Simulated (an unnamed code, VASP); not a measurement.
## Two plane-wave programs on Ga2O3

```xyz
5
Lattice="2.4306 1.4033 2.9947 -2.4306 1.4033 2.9947 0.0000 -2.8066 2.9947" Properties=species:S:1:pos:R:3 pbc="T T T"
Ga    0.0000    0.0000    1.7267
Ga    0.0000    0.0000    7.2575
O     0.0000    1.4033    2.9947
O    -1.2153   -0.7017    2.9947
O     1.2153   -0.7017    2.9947
```

Alike in both runs: task single point; functional PBE; k mesh 6 × 6 × 6; occupations gaussian, width 0.1 eV; collinear spin.

|  | VASP | unnamed code |
| --- | --- | --- |
| version | VASP 6.6.1 | unnamed code |
| potentials or method | VASP PAW PBE potentials, release 64 (Ga_d, O) | scalar-relativistic, plane waves, PAW |
| plane-wave cutoff (eV) | 520 | 420 |
| valence electrons in the cell | 44 | 44 |

VASP gave:

* gap on the k mesh at the Fermi level (eV): none
* pressure (GPa): 7.7
* traceless stress, the component that is largest in VASP (GPa): -20.45
* rms of the force components (eV/Å): 0.259
* net moment per atom (μB): 0.24
* size of the moment on the site where the two differ most (μB): 0.35

Question: What did the unnamed code give for the same quantities?

Answer: gap on the k mesh at the Fermi level (eV): none; pressure (GPa): 7.3; traceless stress, the component that is largest in VASP (GPa): -20.81; rms of the force components (eV/Å): 0.309; net moment per atom (μB): 0.24; size of the moment on the site where the two differ most (μB): 0.36.

Site moments also hang on the region over which each program counts them. Atom by atom the forces differ by 0.050 eV/Å (rms over components). A gap of «none» marks a metal or a gap that the smearing closes. The functional is the same, so the differences come from potentials, cutoffs and numerics.

Time and hardware:

|  | VASP | unnamed code |
| --- | --- | --- |
| wall time | not given | 11 s |
| run on | 1 core | 1 thread |
| processor | Intel Xeon 8259CL | Intel Xeon Platinum 8259CL (Skylake/Cascade Lake) |
| launch command | `mpirun -np 1 vasp_std > vasp.out` | `dft run input.yaml --threads 1 --pin off --max-ram 2560MiB --backend cpu --events-out ev --progress --plain --runs-dir out` |

Each time is that of a single run on a shared host, so it is rough. A run may also have computed things that aren't shown. The unnamed code was a development build.
